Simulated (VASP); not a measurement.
# PbF2 (Fm-3m) in VASP: relaxation of cell and atoms with PBE

Aim: the relaxation of cell and atoms of PbF2 with PBE.

Program: VASP 6.6.1. These are calculated values, not measurements. Logs are shortened: lines on timing, memory, paths and dates and some standing lists are left out, and cuts for length are marked.

## Step 1: The cell of the first run

The structure is cubic, space group Fm-3m (No. 225). The conventional cell has a = 5.916 Å, b = 5.916 Å, c = 5.916 Å, α = 90.00°, β = 90.00°, γ = 90.00°. Pb (site symmetry m-3m) has 8 F at 2.56 Å within 3.4 Å. F (site symmetry -43m) has 4 Pb at 2.56 Å and 6 F at 2.96 Å within 3.4 Å.

## Step 2: Relaxation of cell and atoms, PBE

INCAR reads:

```
ALGO     = Normal         # electronic algorithm
EDIFF    = 1E-7           # SCF threshold, eV
EDIFFG   = -0.04          # ionic threshold
ENCUT    = 600            # plane-wave cutoff, eV
GGA      = PE             # functional
GGA_COMPAT= False        
IBRION   = 2              # ionic algorithm
ISIF     = 3              # what is computed and relaxed
ISMEAR   = 0              # smearing method
LASPH    = True           # aspherical terms in the spheres
LCHARG   = False          # write CHGCAR
LREAL    = False          # projectors in reciprocal space
LWAVE    = False          # write WAVECAR
NELM     = 120            # most SCF steps
NELMIN   = 4            
NSW      = 60             # ionic steps
PREC     = Accurate       # precision mode
SIGMA    = 0.1            # smearing width, eV
```

KPOINTS reads:

```
k-points
0
Gamma
  6 6 6
```

POSCAR reads:

```
PbF2
1.0
    0.0000000000      2.9579484500      2.9579484500
    2.9579484500      0.0000000000      2.9579484500
    2.9579484500      2.9579484500      0.0000000000
Pb F
1 2
Direct
    0.0000000000      0.0000000000      0.0000000000
    0.7500000000      0.7500000000      0.7500000000
    0.2500000000      0.2500000000      0.2500000000
```

Potentials or basis: VASP PAW PBE potentials, release 64 (Pb_d, F).

Run with:

```sh
cat potpaw_PBE.64/Pb_d/POTCAR potpaw_PBE.64/F/POTCAR > POTCAR
mpirun -np 1 vasp_std > vasp.out
```

OUTCAR:

```text
EDIFF = 1E-7
   EDIFFG = -0.04
   ENCUT = 600
   GGA = PE
   IBRION = 2
   ISIF = 3
   ISMEAR = 0
   LASPH = True
   LREAL = False
   NELM = 120
   NELMIN = 4
   NSW = 60
   PREC = Accurate

 ion  position               nearest neighbor table
   1  0.000  0.000  0.000-   2 2.56   2 2.56   2 2.56   2 2.56   3 2.56   3 2.56   3 2.56   3 2.56

   2  0.750  0.750  0.750-   1 2.56   1 2.56   1 2.56   1 2.56
   3  0.250  0.250  0.250-   1 2.56   1 2.56   1 2.56   1 2.56

  LATTYP: Found a face centered cubic cell.
 ALAT       =     5.9158969000

  Lattice vectors:

 A1 = (   0.0000000000,   2.9579484500,   2.9579484500)
 A2 = (   2.9579484500,   0.0000000000,   2.9579484500)
 A3 = (   2.9579484500,   2.9579484500,   0.0000000000)

Analysis of symmetry for initial positions (statically):
=====================================================================
 Subroutine PRICEL returns:
 Original cell was already a primitive cell.

 Routine SETGRP: Setting up the symmetry group for a
 face centered cubic supercell.

 Subroutine GETGRP returns: Found 48 space group operations
 (whereof 48 operations were pure point group operations)
 out of a pool of 48 trial point group operations.

The static configuration has the point symmetry O_h .

Analysis of symmetry for dynamics (positions and initial velocities):
=====================================================================
 Subroutine PRICEL returns:
 Original cell was already a primitive cell.

 Routine SETGRP: Setting up the symmetry group for a
 face centered cubic supercell.

 Subroutine GETGRP returns: Found 48 space group operations
 (whereof 48 operations were pure point group operations)
 out of a pool of 48 trial point group operations.

The dynamic configuration has the point symmetry O_h .

 Subroutine INISYM returns: Found 48 space group operations
 (whereof 48 operations are pure point group operations),
 and found     1 'primitive' translations

----------------------------------------------------------------------------------------

                                     Primitive cell

  volume of cell :      51.7609
[... 140 lines left out ...]
  Total        0.9374744      0.9374744      0.9374744      0.0000000     -0.0000000      0.0000000
  in kB       29.0180492     29.0180492     29.0180492      0.0000000     -0.0000000      0.0000000
  external PRESSURE =      29.0180492 kB  Pullay stress =       0.0000000 kB

 VOLUME and BASIS-vectors are now :
 -----------------------------------------------------------------------------
  energy-cutoff  :      600.00
  volume of cell :       51.76
      direct lattice vectors                 reciprocal lattice vectors
     0.000000000  2.957948450  2.957948450    -0.169036076  0.169036076  0.169036076
     2.957948450  0.000000000  2.957948450     0.169036076 -0.169036076  0.169036076
     2.957948450  2.957948450  0.000000000     0.169036076  0.169036076 -0.169036076

 POSITION                                       TOTAL-FORCE (eV/Angst)
 -----------------------------------------------------------------------------------
      0.00000      0.00000      0.00000         0.000000     -0.000000      0.000000
      4.43692      4.43692      4.43692         0.000000      0.000000      0.000000
      1.47897      1.47897      1.47897        -0.000000     -0.000000     -0.000000
 -----------------------------------------------------------------------------------
    total drift:                                0.000000      0.000000      0.000000

  FREE ENERGIE OF THE ION-ELECTRON SYSTEM (eV)
  ---------------------------------------------------
  free  energy   TOTEN  =       -14.3318113227 eV

  energy  without entropy=      -14.3318113227  energy(sigma->0) =      -14.33181132

--------------------------------------- Ionic step        2  -------------------------------------------

 number of electron      27.9999997 magnetization

 Free energy of the ion-electron system (eV)
  ---------------------------------------------------
  ext. energy  EPLUGINS =         0.00000000
  ---------------------------------------------------
  free energy    TOTEN  =       -14.34969866 eV

  energy without entropy =      -14.34969866  energy(sigma->0) =      -14.34969866

 E-fermi :   1.9631     XC(G=0):  -9.2127

 val. band max:        1.4120255723   @ k =   0.5000   0.0000   0.0000
 cond. band min:       5.8373877959   @ k =   0.5000   0.5000   0.0000
 fundamental gap:      4.4253622235
 Fermi energy:         1.9630997499

 k-point     1 :       0.0000    0.0000    0.0000
  band No.  band energies     occupation
      1     -19.3691      2.00000
      2     -18.8159      2.00000
      3     -12.9809      2.00000
      4     -12.9809      2.00000
      5     -12.9809      2.00000
      6     -12.9397      2.00000
[... 313 lines left out ...]
      5     -12.9074      2.00000
      6     -12.8784      2.00000
[... 10 lines left out ...]
     17       8.8973      0.00000
     18      11.2753      0.00000

------------------------ aborting loop because EDIFF is reached ----------------------------------------

  FORCE on cell =-STRESS in cart. coord.  units (eV):
  Direction    XX          YY          ZZ          XY          YZ          ZX
  --------------------------------------------------------------------------------------
  -------------------------------------------------------------------------------------
  Total       -0.1183959     -0.1183959     -0.1183959      0.0000000      0.0000000     -0.0000000
  in kB       -3.5038898     -3.5038898     -3.5038898      0.0000000      0.0000000     -0.0000000
  external PRESSURE =      -3.5038898 kB  Pullay stress =       0.0000000 kB

 VOLUME and BASIS-vectors are now :
 -----------------------------------------------------------------------------
  energy-cutoff  :      600.00
  volume of cell :       54.14
      direct lattice vectors                 reciprocal lattice vectors
     0.000000000  3.002540760  3.002540760    -0.166525633  0.166525633  0.166525633
     3.002540760  0.000000000  3.002540760     0.166525633 -0.166525633  0.166525633
     3.002540760  3.002540760  0.000000000     0.166525633  0.166525633 -0.166525633

 POSITION                                       TOTAL-FORCE (eV/Angst)
 -----------------------------------------------------------------------------------
      3.00254      6.00508      3.00254         0.000000      0.000000     -0.000000
      4.50381      4.50381      4.50381        -0.000000     -0.000000     -0.000000
      1.50127      1.50127      1.50127         0.000000      0.000000      0.000000
 -----------------------------------------------------------------------------------
    total drift:                                0.000000      0.000000      0.000000

  FREE ENERGIE OF THE ION-ELECTRON SYSTEM (eV)
  ---------------------------------------------------
  free  energy   TOTEN  =       -14.3496986581 eV

  energy  without entropy=      -14.3496986581  energy(sigma->0) =      -14.34969866

 reached required accuracy - stopping structural energy minimisation
```

CONTCAR:

```text
PbF2
   1.00000000000000
     0.0000000000000000    3.0025407597954787    3.0025407597954787
     3.0025407597954787    0.0000000000000000    3.0025407597954787
     3.0025407597954787    3.0025407597954787    0.0000000000000000
  Pb              F
     1     2
Direct
     1.0000000000000000    0.0000000000000000    1.0000000000000000
     0.7500000000000000    0.7500000000000000    0.7500000000000000
     0.2500000000000000    0.2500000000000000    0.2500000000000000

  0.00000000E+00  0.00000000E+00  0.00000000E+00
  0.00000000E+00  0.00000000E+00  0.00000000E+00
  0.00000000E+00  0.00000000E+00  0.00000000E+00
```

Run time: 37 s. Hardware: 1 thread of Intel Xeon 8481C, shared host; peak memory 0.21 GiB.

What came out:

- Free energy: -14.3497 eV
- Relaxed volume: 18.05 Å³/atom
- Relaxed cell: a = 4.246 Å, b = 4.246 Å, c = 4.246 Å, α = 60.00°, β = 60.00°, γ = 60.00°
- Space group after relaxing (to 0.1 Å): Fm-3m (No. 225)
- Energy gained by relaxing: 6.0 meV/atom
- Ionic steps: 2
- Pressure after relaxing: -0.4 GPa
- Band gap on the k mesh: 4.43 eV (least direct gap 4.56 eV)

Step by step:
| step | energy change (eV) | largest force (eV/Å) | pressure (GPa) | volume (Å³) |
| --- | --- | --- | --- | --- |
| 1 | 0.0000 | 0.0000 | 2.90 | 51.76 |
| 2 | -0.0179 | 0.0000 | -0.35 | 54.14 |

Final structure:
```cif
data_structure
_symmetry_space_group_name_H-M 'P 1'
_symmetry_Int_Tables_number 1
_cell_length_a 4.2462
_cell_length_b 4.2462
_cell_length_c 4.2462
_cell_angle_alpha 60.000
_cell_angle_beta 60.000
_cell_angle_gamma 60.000
_cell_volume 54.14
loop_
_atom_site_label
_atom_site_type_symbol
_atom_site_fract_x
_atom_site_fract_y
_atom_site_fract_z
_atom_site_occupancy
Pb1 Pb 0.00000 0.00000 0.00000 1
F1 F 0.75000 0.75000 0.75000 1
F2 F 0.25000 0.25000 0.25000 1
```

Levels at points of the mesh, in eV from the valence-band top:
| k point | band 10 | band 11 | band 12 | band 13 | band 14 | band 15 | band 16 | band 17 | band 18 |
| --- | --- | --- | --- | --- | --- | --- | --- | --- | --- |
| (0.00, 0.00, 0.00) | -2.22 | -2.22 | -1.73 | -1.73 | -1.73 | 6.74 | 6.74 | 6.74 | 10.54 |
| (0.50, 0.00, 0.00) | -2.40 | -2.40 | -1.90 | -1.90 | 0.00 | 5.04 | 7.55 | 7.55 | 13.16 |
| (0.50, 0.50, 0.00) | -3.23 | -1.34 | -1.34 | -1.33 | -0.14 | 4.43 | 7.76 | 7.76 | 9.05 |

Caveat: spin-orbit coupling is left out, which moves the levels of the heavy elements. A k mesh can miss the band edges.
